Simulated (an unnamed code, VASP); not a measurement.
## LuF in VASP and in the unnamed code

```
Lu F
1.0
     3.67011    0.00000    0.00000
     0.00000    5.11318    0.00000
     0.00000    0.00000    7.88607
Lu F
4 4
Direct
  0.00000 0.00000 0.83251
  0.50000 0.50000 0.16749
  0.00000 0.00000 0.39977
  0.50000 0.50000 0.60023
  0.00000 0.24873 0.11780
  0.00000 0.75127 0.11780
  0.50000 0.74873 0.88220
  0.50000 0.25127 0.88220
```

Alike in both runs: functional PBE; k mesh 4 × 4 × 3; occupations gaussian, width 0.2 eV; no spin polarisation.

The unnamed code relaxed the structure, and its values are those at the end. VASP's run is a single point on that final structure, the one shown.

|  | VASP | unnamed code |
| --- | --- | --- |
| version | VASP 6.6.1 | unnamed code |
| potentials or method | VASP PAW PBE potentials, release 64 (Lu, F) | scalar-relativistic, plane waves, PAW |
| plane-wave cutoff (eV) | 520 | 420 |
| valence electrons in the cell | 128 | 128 |

VASP gave:

| Quantity | Value |
| --- | --- |
| gap on the k mesh at the Fermi level (eV) | none |
| pressure (GPa) | 0.0 |
| rms of the force components (eV/Å) | 0.026 |

Estimate the unnamed code's values.

gap on the k mesh at the Fermi level (eV): none; pressure (GPa): -0.3; rms of the force components (eV/Å): 0.019.

A gap of «none» marks a metal or a gap that the smearing closes. The functional is the same, so the differences come from potentials, cutoffs and numerics.

The k mesh is coarse, so the values compare programs but aren't converged. Spin-orbit coupling is off throughout.

Time and hardware:

|  | VASP | unnamed code |
| --- | --- | --- |
| wall time | not given | 12 min |
| run on | 1 core | 1 thread |
| processor | AMD EPYC 9R45 (Zen 5) | Intel Xeon at 2.5 GHz (Skylake/Cascade Lake) |
| launch command | `mpirun -np 1 vasp_std > vasp.out` | `dft run input.yaml --threads 1 --pin off --max-ram 2560MiB --backend cpu --events-out ev --progress --plain --runs-dir out` |

Each time is that of a single run on a shared host, so it is rough. The unnamed code's time covers its whole relaxation, of 15 steps. The unnamed code was a development build. These times show the scale of the cost.
